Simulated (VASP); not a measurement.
# TePtSe (P3m1) in VASP: single point with LDA

Aim: the single point of TePtSe with LDA.

Everything below comes from runs of VASP 6.6.1. Logs are shortened: lines on timing, memory, paths and dates and some standing lists are left out, and cuts for length are marked.

## (1) The cell of the first run

The structure is trigonal, space group P3m1 (No. 156). The conventional cell has a = 3.908 Å, b = 3.908 Å, c = 5.342 Å, α = 90.00°, β = 90.00°, γ = 120.00°. Within 3.5 Å of Te (site symmetry 3m) lie 3 Pt at 2.65 Å and 3 Se at 3.49 Å. Pt (site symmetry 3m) has 3 Se at 2.59 Å and 3 Te at 2.65 Å within 3.4 Å. Within 3.4 Å of Se (site symmetry 3m) lie 3 Pt at 2.59 Å.

## (2) Single point, LDA

Contents of INCAR:

```
SYSTEM = TePtSe
PREC = Accurate
ENCUT = 500
EDIFF = 1E-6
ISMEAR = -1
SIGMA = 0.05
LREAL = .False.
LASPH = .True.
NELM = 120
ALGO = Normal
ISIF = 2
LWAVE = .False.
LCHARG = .False.
GGA = CA
NBANDS = 18
GGA_COMPAT = .False.
```

Contents of KPOINTS:

```
Automatic mesh
0
Gamma
  7 7 5
  0 0 0
```

Contents of POSCAR:

```
TePtSe
1.0
    3.9076674100      0.0000000000      0.0000000000
   -1.9538337000      3.3841392400      0.0000000000
    0.0000000000      0.0000000000      5.3424144800
Te Pt Se
1 1 1
Direct
    0.0000000000      0.0000000000      0.2526146700
    0.3333333300      0.6666666700      0.9924856600
    0.6666666700      0.3333333300      0.7548986700
```

Potentials or basis: VASP PAW LDA potentials, release 64 (Te, Pt, Se).

The run is started by

```bash
$ cat potpaw_LDA.64/Te/POTCAR potpaw_LDA.64/Pt/POTCAR potpaw_LDA.64/Se/POTCAR > POTCAR
$ mpirun -np 1 vasp_std > vasp.out
```

OUTCAR:

```text
SYSTEM = TePtSe
   PREC = Accurate
   ENCUT = 500
   EDIFF = 1E-6
   ISMEAR = -1
   LREAL = .False.
   LASPH = .True.
   NELM = 120
   ISIF = 2
   GGA = CA

 ion  position               nearest neighbor table
   1  0.000  0.000  0.253-   2 2.65   2 2.65   2 2.65
   2  0.333  0.667  0.992-   3 2.59   3 2.59   3 2.59   1 2.65   1 2.65   1 2.65
   3  0.667  0.333  0.755-   2 2.59   2 2.59   2 2.59

  LATTYP: Found a hexagonal cell.
 ALAT       =     3.9076674100
 C/A-ratio  =     1.3671620226

  Lattice vectors:

 A1 = (   3.9076674100,   0.0000000000,   0.0000000000)
 A2 = (  -1.9538337000,   3.3841392400,   0.0000000000)
 A3 = (   0.0000000000,   0.0000000000,   5.3424144800)

Analysis of symmetry for initial positions (statically):
=====================================================================
 Subroutine PRICEL returns:
 Original cell was already a primitive cell.

 Routine SETGRP: Setting up the symmetry group for a
 hexagonal supercell.

 Subroutine GETGRP returns: Found  6 space group operations
 (whereof  6 operations were pure point group operations)
 out of a pool of 24 trial point group operations.

The static configuration has the point symmetry C_3v.

Analysis of symmetry for dynamics (positions and initial velocities):
=====================================================================
 Subroutine PRICEL returns:
 Original cell was already a primitive cell.

 Routine SETGRP: Setting up the symmetry group for a
 hexagonal supercell.

 Subroutine GETGRP returns: Found  6 space group operations
 (whereof  6 operations were pure point group operations)
 out of a pool of 24 trial point group operations.

The dynamic configuration has the point symmetry C_3v.

 Subroutine INISYM returns: Found  6 space group operations
 (whereof  6 operations are pure point group operations),
 and found     1 'primitive' translations

----------------------------------------------------------------------------------------

                                     Primitive cell

  volume of cell :      70.6486

  direct lattice vectors                    reciprocal lattice vectors
     3.907667410  0.000000000  0.000000000     0.255907142  0.147748057  0.000000000
[... 76 lines left out ...]
   NGX,Y,Z   is equivalent  to a cutoff of  11.91, 11.91, 12.45 a.u.
   NGXF,Y,Z  is equivalent  to a cutoff of  23.82, 23.82, 24.89 a.u.
 SYSTEM =  TePtSe
   PREC   = accura    normal or accurate (medium, high low for compatibility)
   ISTART =      0    job   : 0-new  1-cont  2-samecut
   ICHARG =      2    charge: 1-file 2-atom 10-const
   ISPIN  =      1    spin polarized calculation?
   LNONCOLLINEAR =      F non collinear calculations
   LSORBIT =      F    spin-orbit coupling
   LASPH  =      T    aspherical Exc in radial PAW
   ENCUT  =  500.0 eV  36.75 Ry    6.06 a.u.   7.12  7.12  9.74*2*pi/ulx,y,z
   NELM   =    120;   NELMIN=  2; NELMDL= -5     # of ELM steps
   EDIFF  = 0.1E-05   stopping-criterion for ELM
   LREAL  =      F    real-space projection
   EDIFFG = 0.1E-04   stopping-criterion for IOM
   NSW    =      0    number of steps for IOM
   IBRION =     -1    ionic relax: 0-MD 1-quasi-New 2-CG
   NFREE  =      0    steps in history (QN), initial steepest desc. (CG)
   ISIF   =      2    stress and relaxation
   ISYM   =      2    0-nonsym 1-usesym 2-fastsym
   POTIM  = 0.5000    time-step for ionic-motion
   TEBEG  =    0.0;   TEEND  =   0.0 temperature during run
   PSTRESS=    0.0 pullay stress
   NELECT =      22.0000    total number of electrons
   NUPDOWN=      -1.0000    fix difference up-down
   EMIN   =  10.00;   EMAX   =-10.00  energy-range for DOS
   EFERMI =   0.00;   METHOD = LEGACY
   ISMEAR =    -1;   SIGMA  =   0.05  broadening in eV -4-tet -1-fermi 0-gaus
   EFERMI_NEDOS =   21; number of points for ismear=-14 and -15
   IALGO  =     38    algorithm
   IMIX   =      4    mixing-type and parameters
     AMIX     =   0.40;   BMIX     =  1.00
     AMIX_MAG =   1.60;   BMIX_MAG =  1.00
  volume/ion in A,a.u.               =      23.55       158.92
  Fermi-wavevector in a.u.,A,eV,Ry     =   1.109638  2.096911 16.752801  1.231296
  Thomas-Fermi vector in A             =   2.246180
   LORBIT       =      0    0 simple, 1 ext, 2 COOP (PROOUT), +10 PAW based schemes
   GGA     = CA    functional components
   LHFCALC =     F    Hartree Fock is set to
   AEXX    =    0.0000 exact exchange contribution
   IVDW    =     0    specifies the selected vdW correction
   LEPSILON=     F    determine dielectric tensor
   LRPA    =     F    only Hartree local field effects (RPA)
 non-spin polarized calculation
  energy-cutoff  :      500.00
  volume of cell :       70.65
 maximum number of plane-waves:      1813
   NGX = 15   NGY = 15   NGZ = 19

 number of electron      22.0000001 magnetization

 Free energy of the ion-electron system (eV)
  ---------------------------------------------------
  ext. energy  EPLUGINS =         0.00000000
  ---------------------------------------------------
  free energy    TOTEN  =       -16.61885608 eV

  energy without entropy =      -16.61095711  energy(sigma->0) =      -16.61490660

 E-fermi :   6.8462     XC(G=0): -10.5490

 val. band max:        6.8426557949   @ k =   0.2857   0.1429   0.2000
 cond. band min:       6.8872790892   @ k =   0.1429   0.0000   0.0000
 fundamental gap:      0.0446232943
 Fermi energy:         6.8462194429

 k-point     1 :       0.0000    0.0000    0.0000
  band No.  band energies     occupation
      1      -7.7008      2.00000
      2      -4.8077      2.00000
      3       0.3066      2.00000
      4       1.1057      2.00000
      5       1.1057      2.00000
      6       3.2038      2.00000
[... 481 lines left out ...]
      5       1.4200      2.00000
      6       2.6438      2.00000
[... 10 lines left out ...]
     17      15.6856      0.00000
     18      15.9880      0.00000

 [... further k-points ...]
[... 5 lines left out ...]
  --------------------------------------------------------------------------------------
  -------------------------------------------------------------------------------------
  Total       -1.8120153     -1.8120152     -2.0887801     -0.0000000      0.0000000      0.0000000
  in kB      -41.0931125    -41.0931123    -47.3696201     -0.0000001      0.0000000      0.0000000
  external PRESSURE =     -43.1852816 kB  Pullay stress =       0.0000000 kB

 VOLUME and BASIS-vectors are now :
 -----------------------------------------------------------------------------
  energy-cutoff  :      500.00
  volume of cell :       70.65
      direct lattice vectors                 reciprocal lattice vectors
     3.907667410  0.000000000  0.000000000     0.255907142  0.147748057  0.000000000
    -1.953833700  3.384139240  0.000000000     0.000000000  0.295496116  0.000000000
     0.000000000  0.000000000  5.342414480     0.000000000  0.000000000  0.187181284

 POSITION                                       TOTAL-FORCE (eV/Angst)
 -----------------------------------------------------------------------------------
      0.00000      0.00000      1.34957        -0.000000      0.000000     -0.125665
     -0.00000      2.25609      5.30227        -0.000000     -0.000000     -0.068242
      1.95383      1.12805      4.03298         0.000000     -0.000000      0.193907
 -----------------------------------------------------------------------------------
    total drift:                               -0.000001      0.000001     -0.000863

  FREE ENERGIE OF THE ION-ELECTRON SYSTEM (eV)
  ---------------------------------------------------
  free  energy   TOTEN  =       -16.6188560836 eV

  energy  without entropy=      -16.6109571093  energy(sigma->0) =      -16.61490660
```

OSZICAR:

```text
N       E                     dE             d eps       ncg     rms          rms(c)
DAV:   1     0.998173215636E+02    0.99817E+02   -0.94684E+03  1152   0.103E+03
DAV:   2    -0.126449762096E+02   -0.11246E+03   -0.10920E+03  1460   0.192E+02
DAV:   3    -0.172328220749E+02   -0.45878E+01   -0.45561E+01  1418   0.402E+01
DAV:   4    -0.172807814844E+02   -0.47959E-01   -0.47946E-01  1490   0.447E+00
DAV:   5    -0.172815448279E+02   -0.76334E-03   -0.76333E-03  1360   0.503E-01    0.122E+01
DAV:   6    -0.168357882084E+02    0.44576E+00   -0.33078E+00  1206   0.157E+01    0.834E+00
DAV:   7    -0.166522170857E+02    0.18357E+00   -0.70836E-01  1180   0.806E+00    0.382E+00
DAV:   8    -0.166215833206E+02    0.30634E-01   -0.69356E-02  1326   0.178E+00    0.944E-01
DAV:   9    -0.166189545339E+02    0.26288E-02   -0.71559E-03  1292   0.725E-01    0.413E-01
DAV:  10    -0.166188740006E+02    0.80533E-04   -0.12142E-03  1310   0.218E-01    0.540E-02
DAV:  11    -0.166188569971E+02    0.17003E-04   -0.90854E-05  1304   0.809E-02    0.335E-02
DAV:  12    -0.166188560836E+02    0.91350E-06   -0.76440E-06  1320   0.173E-02
   1 F= -.16618856E+02 E0= -.16614907E+02  d E =-.789897E-02
```

stdout:

```text
POSCAR found type information on POSCAR TePtSe
 POSCAR found :  3 types and       3 ions
 scaLAPACK will be used
 LDA part: xc-table for (Slater(with rela. corr.)+CA(PZ))
 , standard interpolation
 POSCAR, INCAR and KPOINTS ok, starting setup
 FFT: planning ... GRIDC
 FFT: planning ... GRID_SOFT
 FFT: planning ... GRID
 WAVECAR not read
 entering main loop
```

Wall time 12 s (1 thread of Intel Xeon 6975P-C (Granite Rapids), shared host); peak memory 0.18 GiB.

Results:

```yaml
Free_energy: -16.6189 eV
Pressure: -4.3 GPa
Largest_force: 0.194 eV/Å
Band_gap_on_the_k_mesh: zero (band 11 reaches 7.62 eV, above the bottom of band 12 at 6.71 eV)
```

Forces on the atoms (eV/Å):
```
Te   0.000  0.000 -0.126
Pt   0.000  0.000 -0.068
Se   0.000  0.000  0.194
```

Stress tensor (GPa, compression positive):
```
-4.11  0.00  0.00
 0.00 -4.11  0.00
 0.00  0.00 -4.74
```

Levels at points of the mesh, in eV from the Fermi level:
```csv
k point,band 8,band 9,band 10,band 11,band 12,band 13,band 14,band 15
"(0.00, 0.00, 0.00)",-2.47,-0.66,-0.66,0.77,1.51,1.51,3.05,4.38
```

Caveat: spin-orbit coupling is left out, which moves the levels of the heavy elements.
